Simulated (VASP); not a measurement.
# MgSi3N (Cmmm) in VASP: single point with PBE

Aim: the single point of MgSi3N with PBE.

All numbers are computed with VASP 6.6.1; they aren't measurements. Logs are shortened: lines on timing, memory, paths and dates and some standing lists are left out, and cuts for length are marked.

## Step 1: The cell of the first run

It takes space group Cmmm (No. 65, orthorhombic). The conventional cell has a = 4.649 Å, b = 8.253 Å, c = 5.169 Å, α = 90.00°, β = 90.00°, γ = 90.00°. Mg (site symmetry mmm) has 6 Si at 2.58 to 3.52 Å and 4 N at 3.48 Å within 3.6 Å. Si (site symmetry m2m) has 1 N at 1.73 Å within 2.3 Å. Within 3.1 Å of Si (site symmetry mmm) lie 2 N at 2.32 Å and 6 Si at 2.39 to 2.90 Å and 2 Mg at 2.58 Å. Within 2.4 Å of N (site symmetry mmm) lie 4 Si at 1.73 to 2.32 Å.

## Step 2: Single point, PBE

The input, INCAR:

```
PREC     = Accurate       # precision mode
ENCUT    = 600            # plane-wave cutoff, eV
EDIFF    = 1E-6           # SCF threshold, eV
ISMEAR   = 0              # smearing method
SIGMA    = 0.1            # smearing width, eV
LREAL    = False          # projectors in reciprocal space
LASPH    = True           # aspherical terms in the spheres
NELM     = 120            # most SCF steps
ALGO     = Normal         # electronic algorithm
ISIF     = 2              # what is computed and relaxed
LWAVE    = False          # write WAVECAR
LCHARG   = False          # write CHGCAR
GGA      = PE             # functional
NBANDS   = 18             # bands
GGA_COMPAT= False
```

The input, KPOINTS:

```
Automatic mesh
0
Gamma
  10 10 8
  0.5 0.5 0.5
```

The input, POSCAR:

```
MgSi3N
1.0
    2.3246875039     -4.1265288920      0.0000000000
    2.3246875039      4.1265288920      0.0000000000
    0.0000000000      0.0000000000      5.1690269113
Mg Si N
1 3 1
Direct
    0.0000000000      0.0000000000      0.5000000000
    0.7098960014      0.2901039986      0.0000000000
    0.2901039986      0.7098960014      0.0000000000
    0.0000000000      0.0000000000      0.0000000000
    0.5000000000      0.5000000000      0.0000000000
```

Potentials or basis: VASP PAW PBE potentials, release 64 (Mg, Si, N).

Launch:

```sh
> cat potpaw_PBE.64/Mg/POTCAR potpaw_PBE.64/Si/POTCAR potpaw_PBE.64/N/POTCAR > POTCAR
> mpirun -np 1 vasp_std > vasp.out
```

OUTCAR:

```text
PREC = Accurate
   ENCUT = 600
   EDIFF = 1E-6
   ISMEAR = 0
   LREAL = False
   LASPH = True
   NELM = 120
   ISIF = 2
   GGA = PE

 ion  position               nearest neighbor table
   1  0.000  0.000  0.500-   4 2.58   4 2.58
   2  0.710  0.290  0.000-   5 1.73   4 2.39   3 2.42   3 2.42   4 2.90   4 2.90
   3  0.290  0.710  0.000-   5 1.73   4 2.39   2 2.42   2 2.42   4 2.90   4 2.90
   4  0.000  0.000  0.000-   5 2.32   5 2.32   2 2.39   3 2.39   1 2.58   1 2.58   2 2.90   2 2.90
                             3 2.90   3 2.90
   5  0.500  0.500  0.000-   2 1.73   3 1.73   4 2.32   4 2.32

  LATTYP: Found a base centered orthorhombic cell.
 ALAT       =     4.6493750078
 B/A-ratio  =     1.7750897207
 C/A-ratio  =     1.1117681199

  Lattice vectors:

 A1 = (   2.3246875039,  -4.1265288920,   0.0000000000)
 A2 = (   2.3246875039,   4.1265288920,   0.0000000000)
 A3 = (   0.0000000000,   0.0000000000,   5.1690269113)

Analysis of symmetry for initial positions (statically):
=====================================================================
 Subroutine PRICEL returns:
 Original cell was already a primitive cell.

 Routine SETGRP: Setting up the symmetry group for a
 base centered orthorhombic supercell.

 Subroutine GETGRP returns: Found  8 space group operations
 (whereof  8 operations were pure point group operations)
 out of a pool of  8 trial point group operations.

The static configuration has the point symmetry D_2h.

Analysis of symmetry for dynamics (positions and initial velocities):
=====================================================================
 Subroutine PRICEL returns:
 Original cell was already a primitive cell.

 Routine SETGRP: Setting up the symmetry group for a
 base centered orthorhombic supercell.

 Subroutine GETGRP returns: Found  8 space group operations
 (whereof  8 operations were pure point group operations)
 out of a pool of  8 trial point group operations.

The dynamic configuration has the point symmetry D_2h.

 Subroutine INISYM returns: Found  8 space group operations
 (whereof  8 operations are pure point group operations),
 and found     1 'primitive' translations

----------------------------------------------------------------------------------------

                                     Primitive cell

  volume of cell :      99.1718

  direct lattice vectors                    reciprocal lattice vectors
     2.324687504 -4.126528892  0.000000000     0.215082672 -0.121167212  0.000000000
     2.324687504  4.126528892  0.000000000     0.215082672  0.121167212  0.000000000
     0.000000000  0.000000000  5.169026911     0.000000000  0.000000000  0.193460010

  length of vectors
     4.736286804  4.736286804  5.169026911     0.246864434  0.246864434  0.193460010

  position of ions in fractional coordinates (direct lattice)
     0.000000000  0.000000000  0.500000000
     0.709896001  0.290103999  0.000000000
     0.290103999  0.709896001  0.000000000
     0.000000000  0.000000000  0.000000000
     0.500000000  0.500000000  0.000000000

  ion indices of the primitive-cell ions
   primitive index   ion index
                 1           1
                 2           2
                 3           3
                 4           4
                 5           5

----------------------------------------------------------------------------------------

 KPOINTS: Automatic mesh

Automatic generation of k-mesh.
 Grid dimensions read from file:
 generate k-points for:   10   10    8

 Generating k-lattice:

  Cartesian coordinates                     Fractional coordinates (reciprocal lattice)
     0.021508267 -0.012116721  0.000000000     0.100000000  0.000000000  0.000000000
     0.021508267  0.012116721  0.000000000     0.000000000  0.100000000  0.000000000
     0.000000000  0.000000000  0.024182501     0.000000000  0.000000000  0.125000000

  Length of vectors
     0.024686443  0.024686443  0.024182501

  Shift w.r.t. Gamma in fractional coordinates (k-lattice)
     0.500000000  0.500000000  0.500000000

 Subroutine IBZKPT returns following result:
 ===========================================

 Found    120 irreducible k-points:

 Following reciprocal coordinates:
            Coordinates               Weight
  0.050000  0.050000  0.062500      4.000000
  0.150000  0.050000  0.062500      8.000000
  0.250000  0.050000  0.062500      8.000000
  0.350000  0.050000  0.062500      8.000000
  0.450000  0.050000  0.062500      8.000000
 -0.450000  0.050000  0.062500      8.000000
[... 16 lines left out ...]
 -0.350000  0.250000  0.062500      8.000000
 -0.250000  0.250000  0.062500      4.000000
 [... further k-points ...]
   k-points           NKPTS =    120   k-points in BZ     NKDIM =    120   number of bands    NBANDS=     18
   number of dos      NEDOS =    301   number of ions     NIONS =      5
   total plane-waves  NPLWV =  67200
   dimension x,y,z NGX =    40 NGY =   40 NGZ =   42
   dimension x,y,z NGXF=    80 NGYF=   80 NGZF=   84
   ions per type =               1   3   1
   NGX,Y,Z   is equivalent  to a cutoff of  14.04, 14.04, 13.51 a.u.
   NGXF,Y,Z  is equivalent  to a cutoff of  28.08, 28.08, 27.02 a.u.
 SYSTEM =  unknown system
   PREC   = accura    normal or accurate (medium, high low for compatibility)
   ISTART =      0    job   : 0-new  1-cont  2-samecut
   ICHARG =      2    charge: 1-file 2-atom 10-const
   ISPIN  =      1    spin polarized calculation?
   LNONCOLLINEAR =      F non collinear calculations
   LSORBIT =      F    spin-orbit coupling
   LASPH  =      T    aspherical Exc in radial PAW
   ENCUT  =  600.0 eV  44.10 Ry    6.64 a.u.   9.46  9.46 10.32*2*pi/ulx,y,z
   NELM   =    120;   NELMIN=  2; NELMDL= -5     # of ELM steps
   EDIFF  = 0.1E-05   stopping-criterion for ELM
   LREAL  =      F    real-space projection
   EDIFFG = 0.1E-04   stopping-criterion for IOM
   NSW    =      0    number of steps for IOM
   IBRION =     -1    ionic relax: 0-MD 1-quasi-New 2-CG
   NFREE  =      0    steps in history (QN), initial steepest desc. (CG)
   ISIF   =      2    stress and relaxation
   ISYM   =      2    0-nonsym 1-usesym 2-fastsym
   POTIM  = 0.5000    time-step for ionic-motion
   TEBEG  =    0.0;   TEEND  =   0.0 temperature during run
   PSTRESS=    0.0 pullay stress
   NELECT =      19.0000    total number of electrons
   NUPDOWN=      -1.0000    fix difference up-down
   EMIN   =  10.00;   EMAX   =-10.00  energy-range for DOS
   EFERMI =   0.00;   METHOD = LEGACY
   ISMEAR =     0;   SIGMA  =   0.10  broadening in eV -4-tet -1-fermi 0-gaus
   EFERMI_NEDOS =   21; number of points for ismear=-14 and -15
   IALGO  =     38    algorithm
   IMIX   =      4    mixing-type and parameters
     AMIX     =   0.40;   BMIX     =  1.00
     AMIX_MAG =   1.60;   BMIX_MAG =  1.00
  volume/ion in A,a.u.               =      19.83       133.85
  Fermi-wavevector in a.u.,A,eV,Ry     =   0.943764  1.783455 12.118573  0.890690
  Thomas-Fermi vector in A             =   2.071503
   LORBIT       =      0    0 simple, 1 ext, 2 COOP (PROOUT), +10 PAW based schemes
   GGA     = PE    functional components
   LHFCALC =     F    Hartree Fock is set to
   AEXX    =    0.0000 exact exchange contribution
   IVDW    =     0    specifies the selected vdW correction
   LEPSILON=     F    determine dielectric tensor
   LRPA    =     F    only Hartree local field effects (RPA)
 non-spin polarized calculation
 Gauss-broadening in eV      SIGMA  =   0.10
  energy-cutoff  :      600.00
  volume of cell :       99.17
 maximum number of plane-waves:      3337
 NGX is ok and might be reduce to    40

 number of electron      18.9999999 magnetization

 Free energy of the ion-electron system (eV)
  ---------------------------------------------------
  ext. energy  EPLUGINS =         0.00000000
  ---------------------------------------------------
  free energy    TOTEN  =       -23.72629072 eV

  energy without entropy =      -23.71368279  energy(sigma->0) =      -23.71998675

 E-fermi :   4.6385     XC(G=0):  -8.8355

 val. band max:        4.6379454552   @ k =   0.2500   0.1500   0.0625
 cond. band min:       4.6418554304   @ k =  -0.2500   0.1500   0.1875
 fundamental gap:      0.0039099753
 Fermi energy:         4.6385082169

 k-point     1 :       0.0500    0.0500    0.0625
  band No.  band energies     occupation
      1     -12.1459      2.00000
      2      -5.2596      2.00000
      3      -3.9933      2.00000
      4      -1.4757      2.00000
      5      -0.7673      2.00000
      6      -0.6796      2.00000
[... 10 lines left out ...]
     17      10.5545      0.00000
     18      10.8682      0.00000

 k-point     2 :       0.1500    0.0500    0.0625
  band No.  band energies     occupation
      1     -12.0789      2.00000
      2      -5.5396      2.00000
      3      -4.0900      2.00000
      4      -1.8261      2.00000
      5      -0.9101      2.00000
      6      -0.5958      2.00000
[... 10 lines left out ...]
     17      10.2373      0.00000
     18      11.2081      0.00000

 k-point     3 :       0.2500    0.0500    0.0625
  band No.  band energies     occupation
      1     -11.9800      2.00000
      2      -5.9070      2.00000
      3      -4.2136      2.00000
      4      -2.4867      2.00000
      5      -0.3531      2.00000
      6      -0.2937      2.00000
[... 10 lines left out ...]
     17      10.4067      0.00000
     18      11.1800      0.00000

 k-point     4 :       0.3500    0.0500    0.0625
  band No.  band energies     occupation
      1     -11.8846      2.00000
      2      -6.2186      2.00000
      3      -4.3133      2.00000
      4      -2.9472      2.00000
      5       0.0583      2.00000
      6       0.4213      2.00000
[... 375 lines left out ...]
      4      -1.6250      2.00000
      5      -0.4898      2.00000
      6       0.0689      2.00000
[... 10 lines left out ...]
     17      10.2262      0.00000
     18      11.0042      0.00000

 k-point    23 :      -0.3500    0.2500    0.0625
  band No.  band energies     occupation
      1     -11.9408      2.00000
      2      -6.4086      2.00000
      3      -3.6988      2.00000
      4      -1.9380      2.00000
      5      -1.1105      2.00000
      6      -0.2200      2.00000
[... 10 lines left out ...]
     17       9.5672      0.00000
     18      11.6010      0.00000

 k-point    24 :      -0.2500    0.2500    0.0625
  band No.  band energies     occupation
      1     -12.0076      2.00000
      2      -6.2137      2.00000
      3      -3.2217      2.00000
      4      -2.1609      2.00000
      5      -1.3393      2.00000
      6      -0.4235      2.00000
[... 10 lines left out ...]
     17      10.5552      0.00000
     18      11.1513      0.00000

 [... further k-points ...]

------------------------ aborting loop because EDIFF is reached ----------------------------------------

  FORCE on cell =-STRESS in cart. coord.  units (eV):
  Direction    XX          YY          ZZ          XY          YZ          ZX
  --------------------------------------------------------------------------------------
  -------------------------------------------------------------------------------------
  Total       -0.0917309     -0.0379442      0.1083583      0.0000000      0.0000000      0.0000000
  in kB       -1.4819647     -0.6130099      1.7505909      0.0000000      0.0000000      0.0000000
  external PRESSURE =      -0.1147946 kB  Pullay stress =       0.0000000 kB

 VOLUME and BASIS-vectors are now :
 -----------------------------------------------------------------------------
  energy-cutoff  :      600.00
  volume of cell :       99.17
      direct lattice vectors                 reciprocal lattice vectors
     2.324687504 -4.126528892  0.000000000     0.215082672 -0.121167212  0.000000000
     2.324687504  4.126528892  0.000000000     0.215082672  0.121167212  0.000000000
     0.000000000  0.000000000  5.169026911     0.000000000  0.000000000  0.193460010

 POSITION                                       TOTAL-FORCE (eV/Angst)
 -----------------------------------------------------------------------------------
      0.00000      0.00000      2.58451         0.000000     -0.000000      0.000000
      2.32469     -1.73228      0.00000         0.000000     -0.000061      0.000000
      2.32469      1.73228      0.00000         0.000000      0.000061      0.000000
      0.00000      0.00000      0.00000         0.000000     -0.000000      0.000000
      2.32469      0.00000      0.00000        -0.000000      0.000000      0.000000
 -----------------------------------------------------------------------------------
    total drift:                               -0.000000      0.000000     -0.000000

  FREE ENERGIE OF THE ION-ELECTRON SYSTEM (eV)
  ---------------------------------------------------
  free  energy   TOTEN  =       -23.7262907233 eV

  energy  without entropy=      -23.7136827866  energy(sigma->0) =      -23.71998675
```

Run time: 3.8 min. Hardware: 1 thread of Intel Xeon (Emerald Rapids), shared host; peak memory 0.43 GiB.

What came out:

```
Free energy            : -23.7263 eV
Pressure               : 0.0 GPa
Band gap on the k mesh : zero (an odd number of electrons rules out a gap without spin polarisation)
```

Stress tensor (GPa, compression positive):
```
-0.15  0.00  0.00
 0.00 -0.06  0.00
 0.00  0.00  0.18
```

Levels at points of the mesh, in eV from the Fermi level:
```
           k point  band 6  band 7  band 8  band 9  band 10  band 11  band 12  band 13  band 14  band 15
(0.05, 0.05, 0.06)   -5.32   -4.06   -3.26   -1.50    -0.93     1.91     2.38     3.55     3.88     4.50
```

Caveat: an odd number of electrons without spin polarisation forces a metal; a magnetic or distorted state may lie lower.
